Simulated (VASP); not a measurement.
# Li3GaC: single point with PBE

Crystal: Li3GaC.

```
Li Ga C
1.0
     0.00000    0.00000    3.35057
     7.01354    0.00000    0.00000
    -3.50677    6.07390    0.00000
Li Ga C
6 2 2
Direct
  0.75000 0.83644 0.67287
  0.75000 0.32713 0.16356
  0.75000 0.83644 0.16356
  0.25000 0.16356 0.32713
  0.25000 0.67287 0.83644
  0.25000 0.16356 0.83644
  0.75000 0.33333 0.66667
  0.25000 0.66667 0.33333
  0.00000 0.00000 0.00000
  0.50000 0.00000 0.00000
```

| Item | Value |
| --- | --- |
| Program | VASP 6.6.1 |
| Task | single point |
| Functional | PBE |
| Potentials or basis | VASP PAW PBE potentials, release 64 (Li_sv, Ga_d, C) |
| Cutoff | 750 eV |
| k mesh | 6 × 6 × 6 |
| Occupations | gaussian, width 0.2 eV |
| Spin | no spin polarisation |

The pressure is 0.2 GPa and the largest force is 0.006 eV/Å. The band gap on the k mesh is zero (bands 26 and 27 overlap by 0.77 eV).

Forces on the atoms (eV/Å):
```
Li   0.000  0.006  0.000
Li  -0.006 -0.003  0.000
Li   0.006 -0.003  0.000
Li   0.000 -0.006  0.000
Li   0.006  0.003  0.000
Li  -0.006  0.003  0.000
Ga   0.000  0.000  0.000
Ga   0.000  0.000  0.000
C    0.000  0.000  0.000
C    0.000  0.000  0.000
```

Stress tensor (GPa, compression positive):
```
-0.43  0.00  0.00
 0.00 -0.43  0.00
 0.00  0.00  1.46
```

Levels at points of the mesh, in eV from the Fermi level:
| k point | band 22 | band 23 | band 24 | band 25 | band 26 | band 27 | band 28 | band 29 | band 30 | band 31 |
| --- | --- | --- | --- | --- | --- | --- | --- | --- | --- | --- |
| (0.00, 0.00, 0.00) | -5.12 | -2.49 | -2.30 | -2.30 | 0.34 | 0.34 | 2.76 | 2.76 | 3.24 | 4.43 |
| (0.50, 0.00, 0.00) | -2.68 | -2.68 | -2.68 | -1.67 | -1.67 | 0.54 | 0.54 | 0.54 | 0.54 | 4.38 |
| (0.00, 0.50, 0.00) | -4.94 | -2.48 | -2.03 | -1.46 | 0.17 | 0.49 | 2.06 | 2.59 | 2.75 | 3.04 |
| (0.50, 0.50, 0.00) | -2.70 | -2.21 | -2.21 | -1.99 | -1.99 | 0.65 | 0.65 | 0.71 | 0.71 | 4.01 |

Wall time 6 min on 1 thread of Intel Xeon 8481C (shared host), peak memory 0.48 GiB.
